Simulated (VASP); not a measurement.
Runs of VASP 6.6.1 on WS2. The structure is that of space group P-3m1 (No. 164), or close to it. The cells are those of the table. 

```tsv
cell	gap on the mesh (eV)	largest force (eV/Å)
a = 2.975, b = 2.975, c = 23.201 Å, angles 90.0, 90.0, 120.0°, 6 atoms	1.75	2.22
a = 2.935, b = 2.935, c = 23.831 Å, angles 90.0, 90.0, 120.0°, 6 atoms	1.56	1.57
a = 3.055, b = 3.055, c = 21.990 Å, angles 90.0, 90.0, 120.0°, 6 atoms	(a)	3.51
a = 3.189, b = 3.189, c = 22.948 Å, angles 90.0, 90.0, 120.0°, 6 atoms	(b)	0.57
a = 3.232, b = 3.232, c = 22.341 Å, angles 90.0, 90.0, 120.0°, 6 atoms	0.52	1.12
a = 3.015, b = 3.015, c = 22.588 Å, angles 90.0, 90.0, 120.0°, 6 atoms	1.57	2.86
a = 3.022, b = 3.022, c = 25.544 Å, angles 90.0, 90.0, 120.0°, 6 atoms	1.24	1.56
```

Alike in all rows: task single point; level PBEsol; potentials or basis VASP PAW PBE potentials, release 64 (W_sv, S); no spin polarisation; k mesh 12 × 12 × 2; cutoff (eV) 520; smearing gaussian 0.05 eV.

Q: Fill in the values left out.

A: (a) 1.11; (b) 1.07.

Caveats: there is no dipole correction, which matters where the two faces differ; the PAW data sets were made with another functional, which shifts forces and pressure a little; spin-orbit coupling is left out, which moves the levels of the heavy elements.

A k mesh can miss the band edges, and the runs leave out spin-orbit coupling on W.

Cost: 7 timed runs behind this (PBEsol single point; inputs of 6 atoms) took 7.5 to 13 min of wall time each (median 11 min), on one MPI rank of virtual AMD Turin. Launch command: `mpirun -np 1 vasp_std > vasp.out`. The hosts were shared with other jobs.
